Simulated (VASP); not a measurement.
# Hg (Fd-3m) in VASP: a series of runs

Hg is run at these levels: PBE; tasks: single point.

All numbers are computed with VASP 6.6.1; they aren't measurements. Logs are shortened: lines on timing, memory, paths and dates and some standing lists are left out, and cuts for length are marked.

## 1. The cell of the first run

It takes space group Fd-3m (No. 227, cubic). Conventional cell: a = 7.548 Å, b = 7.548 Å, c = 7.548 Å, α = 90.00°, β = 90.00°, γ = 90.00°. Within 4.3 Å of Hg (site symmetry -43m) lie 4 Hg at 3.27 Å.

## 2. Single point, PBE (53.76 Å³/atom)

INCAR

```
SYSTEM = Hg
PREC = Accurate
ENCUT = 520
EDIFF = 1E-6
ISMEAR = -1
SIGMA = 0.03
LREAL = .FALSE.
LASPH = .TRUE.
NELM = 80
ALGO = Normal
ISIF = 2
LWAVE = .FALSE.
LCHARG = .TRUE.
GGA = PE
LELF = .TRUE.
LVHAR = .TRUE.
NBANDS = 19
```

KPOINTS

```
Automatic mesh
0
G
  10 10 10
  0 0 0
```

POSCAR

```
Hg
1.0
    0.0000000000      3.7742434032      3.7742434032
    3.7742434032      0.0000000000      3.7742434032
    3.7742434032      3.7742434032      0.0000000000
Hg
2
Direct
    0.0000000000      0.0000000000      0.0000000000
    0.2500000000      0.2500000000      0.2500000000
```

Potentials or basis: VASP PAW PBE potentials, release 64 (Hg).

Launch:

```
> cat potpaw_PBE.64/Hg/POTCAR > POTCAR
> mpirun -np 1 vasp_std > vasp.out
```

OUTCAR:

```text
SYSTEM = Hg
   PREC = Accurate
   ENCUT = 520
   EDIFF = 1E-6
   ISMEAR = -1
   LREAL = .FALSE.
   LASPH = .TRUE.
   NELM = 80
   ISIF = 2
   GGA = PE

 ion  position               nearest neighbor table
   1  0.000  0.000  0.000-   2 3.27   2 3.27   2 3.27   2 3.27
   2  0.250  0.250  0.250-   1 3.27   1 3.27   1 3.27   1 3.27

  LATTYP: Found a face centered cubic cell.
 ALAT       =     7.5484868064

  Lattice vectors:

 A1 = (   0.0000000000,   3.7742434032,   3.7742434032)
 A2 = (   3.7742434032,   0.0000000000,   3.7742434032)
 A3 = (   3.7742434032,   3.7742434032,   0.0000000000)

Analysis of symmetry for initial positions (statically):
=====================================================================
 Subroutine PRICEL returns:
 Original cell was already a primitive cell.

 Routine SETGRP: Setting up the symmetry group for a
 face centered cubic supercell.

 Subroutine GETGRP returns: Found 48 space group operations
 (whereof 24 operations were pure point group operations)
 out of a pool of 48 trial point group operations.

The static configuration has the point symmetry T_d .
 The point group associated with its full space group is O_h .

Analysis of symmetry for dynamics (positions and initial velocities):
=====================================================================
 Subroutine PRICEL returns:
 Original cell was already a primitive cell.

 Routine SETGRP: Setting up the symmetry group for a
 face centered cubic supercell.

 Subroutine GETGRP returns: Found 48 space group operations
 (whereof 24 operations were pure point group operations)
 out of a pool of 48 trial point group operations.

The dynamic configuration has the point symmetry T_d .
 The point group associated with its full space group is O_h .

 Subroutine INISYM returns: Found 48 space group operations
 (whereof 24 operations are pure point group operations),
 and found     1 'primitive' translations

----------------------------------------------------------------------------------------

                                     Primitive cell

  volume of cell :     107.5275

  direct lattice vectors                    reciprocal lattice vectors
     0.000000000  3.774243403  3.774243403    -0.132476883  0.132476883  0.132476883
[... 80 lines left out ...]
   ISPIN  =      1    spin polarized calculation?
   LNONCOLLINEAR =      F non collinear calculations
   LSORBIT =      F    spin-orbit coupling
   LASPH  =      T    aspherical Exc in radial PAW
   ENCUT  =  520.0 eV  38.22 Ry    6.18 a.u.   9.92  9.92  9.92*2*pi/ulx,y,z
   NELM   =     80;   NELMIN=  2; NELMDL= -5     # of ELM steps
   EDIFF  = 0.1E-05   stopping-criterion for ELM
   LREAL  =      F    real-space projection
   EDIFFG = 0.1E-04   stopping-criterion for IOM
   NSW    =      0    number of steps for IOM
   IBRION =     -1    ionic relax: 0-MD 1-quasi-New 2-CG
   NFREE  =      0    steps in history (QN), initial steepest desc. (CG)
   ISIF   =      2    stress and relaxation
   ISYM   =      2    0-nonsym 1-usesym 2-fastsym
   POTIM  = 0.5000    time-step for ionic-motion
   TEBEG  =    0.0;   TEEND  =   0.0 temperature during run
   PSTRESS=    0.0 pullay stress
   NELECT =      24.0000    total number of electrons
   NUPDOWN=      -1.0000    fix difference up-down
   EMIN   =  10.00;   EMAX   =-10.00  energy-range for DOS
   EFERMI =   0.00;   METHOD = LEGACY
   ISMEAR =    -1;   SIGMA  =   0.03  broadening in eV -4-tet -1-fermi 0-gaus
   EFERMI_NEDOS =   21; number of points for ismear=-14 and -15
   IALGO  =     38    algorithm
   IMIX   =      4    mixing-type and parameters
     AMIX     =   0.40;   BMIX     =  1.00
     AMIX_MAG =   1.60;   BMIX_MAG =  1.00
  volume/ion in A,a.u.               =      53.76       362.82
  Fermi-wavevector in a.u.,A,eV,Ry     =   0.993052  1.876596 13.417417  0.986152
  Thomas-Fermi vector in A             =   2.124907
   LORBIT       =      0    0 simple, 1 ext, 2 COOP (PROOUT), +10 PAW based schemes
   GGA     = PE    functional components
   LHFCALC =     F    Hartree Fock is set to
   AEXX    =    0.0000 exact exchange contribution
   IVDW    =     0    specifies the selected vdW correction
   LEPSILON=     F    determine dielectric tensor
   LRPA    =     F    only Hartree local field effects (RPA)
 non-spin polarized calculation
  energy-cutoff  :      520.00
  volume of cell :      107.53
 maximum number of plane-waves:      2914
   NGX = 19   NGY = 19   NGZ = 19

 number of electron      24.0000003 magnetization

 Free energy of the ion-electron system (eV)
  ---------------------------------------------------
  ext. energy  EPLUGINS =         0.00000000
  ---------------------------------------------------
  free energy    TOTEN  =        -0.21314953 eV

  energy without entropy =       -0.21296424  energy(sigma->0) =       -0.21305688

 E-fermi :  -0.3314     XC(G=0):  -6.5342

 val. band max:       -0.3454650062   @ k =   0.0000   0.0000   0.0000
 cond. band min:      -0.1838079530   @ k =  -0.3000   0.4000   0.1000
 fundamental gap:      0.1616570533
 Fermi energy:        -0.3314454707

 k-point     1 :       0.0000    0.0000    0.0000
  band No.  band energies     occupation
      1      -7.5177      2.00000
      2      -7.5177      2.00000
      3      -7.5177      2.00000
      4      -7.4792      2.00000
      5      -7.4792      2.00000
      6      -6.9762      2.00000
[... 505 lines left out ...]
      6      -7.2267      2.00000
[... 11 lines left out ...]
     18       7.2180      0.00000
     19       8.2414      0.00000

 [... further k-points ...]

------------------------ aborting loop because EDIFF is reached ----------------------------------------

  FORCE on cell =-STRESS in cart. coord.  units (eV):
  Direction    XX          YY          ZZ          XY          YZ          ZX
  --------------------------------------------------------------------------------------
  -------------------------------------------------------------------------------------
  Total        0.0686514      0.0686514      0.0686514      0.0000000      0.0000000     -0.0000000
  in kB        1.0229166      1.0229166      1.0229166      0.0000000      0.0000000     -0.0000000
  external PRESSURE =       1.0229166 kB  Pullay stress =       0.0000000 kB

 VOLUME and BASIS-vectors are now :
 -----------------------------------------------------------------------------
  energy-cutoff  :      520.00
  volume of cell :      107.53
      direct lattice vectors                 reciprocal lattice vectors
     0.000000000  3.774243403  3.774243403    -0.132476883  0.132476883  0.132476883
     3.774243403  0.000000000  3.774243403     0.132476883 -0.132476883  0.132476883
     3.774243403  3.774243403  0.000000000     0.132476883  0.132476883 -0.132476883

 POSITION                                       TOTAL-FORCE (eV/Angst)
 -----------------------------------------------------------------------------------
      0.00000      0.00000      0.00000        -0.000000     -0.000000     -0.000000
      1.88712      1.88712      1.88712         0.000000      0.000000      0.000000
 -----------------------------------------------------------------------------------
    total drift:                               -0.000000     -0.000000      0.000000

  FREE ENERGIE OF THE ION-ELECTRON SYSTEM (eV)
  ---------------------------------------------------
  free  energy   TOTEN  =        -0.2131495274 eV

  energy  without entropy=       -0.2129642364  energy(sigma->0) =       -0.21305688
```

stdout:

```text
POSCAR found type information on POSCAR Hg
 POSCAR found :  1 types and       2 ions
 scaLAPACK will be used
 LDA part: xc-table for (Slater+PW92), standard interpolation
 POSCAR, INCAR and KPOINTS ok, starting setup
 FFT: planning ... GRIDC
 FFT: planning ... GRID_SOFT
 FFT: planning ... GRID
 WAVECAR not read
 entering main loop
```

Wall time 53 s (1 thread of Intel Xeon Platinum 8488C (Sapphire Rapids), shared host); peak memory 0.27 GiB.

What came out:

```yaml
Free_energy: -0.2131 eV
Pressure: 0.1 GPa
```

Levels at points of the mesh, in eV from the Fermi level:
```tsv
k point	band 9	band 10	band 11	band 12	band 13	band 14	band 15	band 16
(0.00, 0.00, 0.00)	-6.55	-6.55	-6.27	-0.01	3.29	3.29	3.29	4.60
(0.50, 0.00, 0.00)	-6.51	-6.51	-4.85	-2.89	1.76	2.16	2.16	5.46
(0.50, 0.50, 0.00)	-6.47	-6.47	-3.84	-3.84	0.95	0.95	3.06	3.06
```

Caveat: spin-orbit coupling is left out, which moves the levels of the heavy elements.

## 3. Single point, PBE (55.18 Å³/atom)

This run uses another cell than the first one, of 55.18 Å³/atom.

INCAR

```
SYSTEM = Hg
PREC     = Accurate       ! precision mode
ENCUT    = 520            ! plane-wave cutoff, eV
EDIFF    = 1E-7           ! SCF threshold, eV
ISMEAR   = -1             ! smearing method
SIGMA    = 0.03           ! smearing width, eV
LREAL    = .False.        ! projectors in reciprocal space
LASPH    = .True.         ! aspherical terms in the spheres
NELM     = 60             ! most SCF steps
ALGO     = Normal         ! electronic algorithm
ISIF     = 2              ! what is computed and relaxed
LWAVE    = .False.        ! write WAVECAR
LCHARG   = .False.        ! write CHGCAR
GGA      = PE             ! functional
NBANDS   = 19             ! bands
```

KPOINTS

```
regular mesh
0
Gamma
  10 10 10
  0 0 0
```

POSCAR

```
Hg
1.0
    0.0000000000      3.8070645585      3.8070645585
    3.8070645585      0.0000000000      3.8070645585
    3.8070645585      3.8070645585      0.0000000000
Hg
2
Direct
    0.0000000000      0.0000000000      0.0000000000
    0.2500000000      0.2500000000      0.2500000000
```

Potentials or basis: VASP PAW PBE potentials, release 64 (Hg).

Launch:

```
> cat potpaw_PBE.64/Hg/POTCAR > POTCAR
> mpirun -np 1 vasp_std > vasp.out
```

Wall time 52 s (1 thread of Intel Xeon Platinum 8488C (Sapphire Rapids), shared host); peak memory 0.27 GiB.

It converged, with:

```
Free energy            : -0.2152 eV
Pressure               : 0.0 GPa
Band gap on the k mesh : 0.34 eV (least direct gap 2.88 eV)
```

Levels at points of the mesh, in eV from the valence-band top:
```tsv
k point	band 9	band 10	band 11	band 12	band 13	band 14	band 15	band 16
(0.00, 0.00, 0.00)	-6.39	-6.39	-6.03	0.00	3.38	3.38	3.38	4.68
(0.50, 0.00, 0.00)	-6.36	-6.36	-4.67	-2.72	1.85	2.29	2.29	5.53
(0.50, 0.50, 0.00)	-6.32	-6.32	-3.68	-3.68	1.12	1.12	3.17	3.17
```

Caveat: spin-orbit coupling is left out, which moves the levels of the heavy elements. A k mesh can miss the band edges.

[end of part 1 of 2]
